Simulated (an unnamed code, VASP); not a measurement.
Two plane-wave programs on AlIn2As3

```
Al In As
1.0
     4.02422    0.00000    0.00000
    -2.01211    3.48508    0.00000
     0.00000    0.00000    9.85728
Al In As
1 2 3
Direct
  0.33333 0.66667 0.66667
  0.00000 0.00000 0.00000
  0.66667 0.33333 0.33333
  0.33333 0.66667 0.91667
  0.66667 0.33333 0.58333
  0.00000 0.00000 0.25000
```

Alike in both runs: task relaxation of cell and atoms; functional PBE; k mesh 6 × 6 × 2; occupations gaussian, width 0.1 eV; no spin polarisation.

```csv
,VASP,unnamed code
version,VASP 6.6.1,unnamed code
potentials or method,"VASP PAW PBE potentials, release 64 (Al, In_d, As), cutoff 600 eV","scalar-relativistic, plane waves, PAW"
valence electrons in the cell,44,74
```

```tsv
	VASP	unnamed code	unnamed code less VASP
gap on the k mesh at the Fermi level, each at its own relaxed structure (eV)	none	none	-
relaxed volume (Å³/atom)	27.49	27.41	-0.076
relaxed cell length with the largest relative difference (Å)	4.268	4.262	-0.0062
```

A gap of «none» marks a metal or a gap that the smearing closes. VASP's potentials hold 44 valence electrons a cell and the unnamed code's 74, so a difference there can come from the potentials and not from the codes.

Noted on VASP's run: the volume moved by over 15 %.

Run times:

- unnamed code: 56 s of wall time on 1 thread of an Intel Xeon at 2.7 GHz, started by `dft run input.yaml --threads 1 --pin off --max-ram 2560MiB --backend cpu --events-out ev --progress --plain --runs-dir out`.

Each run was timed once on a shared host, so it is rough. The unnamed code's time covers its whole relaxation, of 5 steps. The unnamed code was a development build. These times show the scale of the cost.
